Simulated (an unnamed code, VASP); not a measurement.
**Two plane-wave programs on B**

```
CELL_PARAMETERS angstrom
2.24997 0.00000 0.00000
0.00000 2.24997 0.00000
0.00000 0.00000 6.08441
ATOMIC_POSITIONS crystal
B 0.00000 0.00000 0.50000
B 0.50000 0.50000 0.22612
B 0.50000 0.50000 0.77388
B 0.00000 0.00000 0.00000
```

Alike in both runs: task relaxation of cell and atoms; functional PBE; k mesh 8 × 8 × 4; occupations gaussian, width 0.1 eV; no spin polarisation.

|  | VASP | unnamed code |
| --- | --- | --- |
| version | VASP 6.6.1 | unnamed code |
| potentials or method | VASP PAW PBE potentials, release 64 (B), cutoff 600 eV | scalar-relativistic, plane waves, PAW |
| valence electrons in the cell | 12 | 12 |

```csv
,VASP,unnamed code,unnamed code less VASP
"gap on the k mesh at the Fermi level, each at its own relaxed structure (eV)",none,none,-
relaxed volume (Å³/atom),5.90,5.90,+0.001
relaxed cell length with the largest relative difference (Å),5.591,5.593,+0.0020
```

A gap of «none» marks a metal or a gap that the smearing closes.

Noted on VASP's run: the volume moved by over 15 %; too few bands were computed for a metal, which touches its energy and stress.

How long it took:

|  | VASP | unnamed code |
| --- | --- | --- |
| wall time | not given | 15 s |
| run on | 1 core | 1 thread |
| processor | Intel Xeon 6975P-C (Granite Rapids) | Arm Neoverse N1 |
| launch command | `mpirun -np 1 vasp_std > vasp.out` | `dft run input.yaml --threads 1 --pin off --max-ram 2560MiB --backend cpu --events-out ev --progress --plain --runs-dir out` |

Each time is that of a single run on a shared host, so it is rough. The unnamed code's time covers its whole relaxation, of 8 steps. The unnamed code was a development build.
